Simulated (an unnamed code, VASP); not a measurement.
# Two plane-wave programs on CdTe

Contents of POSCAR:

```
CdTe
1.0
   -0.0218663674      3.2580887484      3.2580887484
    3.2580887484     -0.0218663674      3.2580887484
    3.2580887484      3.2580887484     -0.0218663674
Cd Te
1 1
Direct
   -0.0006879033     -0.0006879033     -0.0006879033
    0.2506879033      0.2506879033      0.2506879033
```

INCAR.step1

```
PREC = Accurate
ENCUT = 520
ISMEAR = 0
SIGMA = 0.01
LREAL = F
LASPH = T
NELM = 80
NBANDS = 16
GGA = PE
ALGO = Normal
EDIFF = 1E-4
LWAVE = T
LCHARG = F
```

The input INCAR.step2:

```
PREC = Accurate
ENCUT = 520
EDIFF = 1E-6
ISMEAR = 0
SIGMA = 0.01
LREAL = F
LASPH = T
NELM = 80
ALGO = Normal
ISIF = 2
LWAVE = F
LCHARG = F
METAGGA = R2SCAN
LMIXTAU = T
NBANDS = 16
ISTART = 1
```

KPOINTS

```
regular mesh
0
Gamma
  6 6 6
```

Input for the unnamed code:

```yaml
crystal:
  lattice:
    - [-0.0218663674, 3.2580887484, 3.2580887484]
    - [3.2580887484, -0.0218663674, 3.2580887484]
    - [3.2580887484, 3.2580887484, -0.0218663674]
  atoms:
    - { symbol: Cd, position: [-0.0006879033, -0.0006879033, -0.0006879033] }
    - { symbol: Te, position: [0.2506879033, 0.2506879033, 0.2506879033] }
kpoints:
  mp_grid: { grid: [6, 6, 6] }
  band_path:
    path:
      - [0.0, 0.0, 0.0]
      - [-0.5, -0.5, 0.0]
      - [-0.375, -0.375, 0.25]
      - [-0.375, 0.0, 0.375]
      - [0.0, 0.0, 0.5]
      - [-0.5, -0.25, 0.25]
    npoints: 1
hamiltonian:
  xc: r2scan
scf:
  occupations: { method: fixed }
  n_extra_bands: 4
output:
  forces: true
  stress: true
  eigenvalues: true
```

Change from the starting cell: shear_111 strain -1.0%.

Alike in both runs: task single point; functional r2SCAN; k mesh 6 × 6 × 6; no spin polarisation.

|  | VASP | unnamed code |
| --- | --- | --- |
| version | VASP 6.6.1 | unnamed code |
| potentials or method | VASP PAW PBE potentials, release 64 (Cd, Te) | plane waves, PAW |
| plane-wave cutoff (eV) | 520 | 500 |
| occupations | gaussian, width 0.01 eV | fixed |
| valence electrons in the cell | 18 | 36 |

The unnamed code gave:

* gap on the k mesh at the Fermi level (eV): 1.16
* pressure (GPa): 0.4
* traceless stress, the component that is largest in VASP (GPa): 0.13

Estimate VASP's values.

gap on the k mesh at the Fermi level (eV): 1.15; pressure (GPa): 0.5; traceless stress, the component that is largest in VASP (GPa): 0.13.

VASP's potentials were made for PBE, not for r2SCAN. VASP's potentials hold 18 valence electrons a cell and the unnamed code's 36, so a difference there can come from the potentials and not from the codes.

Spin-orbit coupling is off throughout.

How long it took:

- unnamed code: 1.6 s of wall time on 4 threads of an Intel Xeon 6975P-C (Granite Rapids), started by `dft run input.yaml --threads 4 --pin off --max-ram 4608MiB --backend cpu --events-out ev --progress --plain --runs-dir out`.

Each run was timed once on a shared host, so it is rough. A time includes anything else that the run computed. The unnamed code was a development build. These times show the scale of the cost.
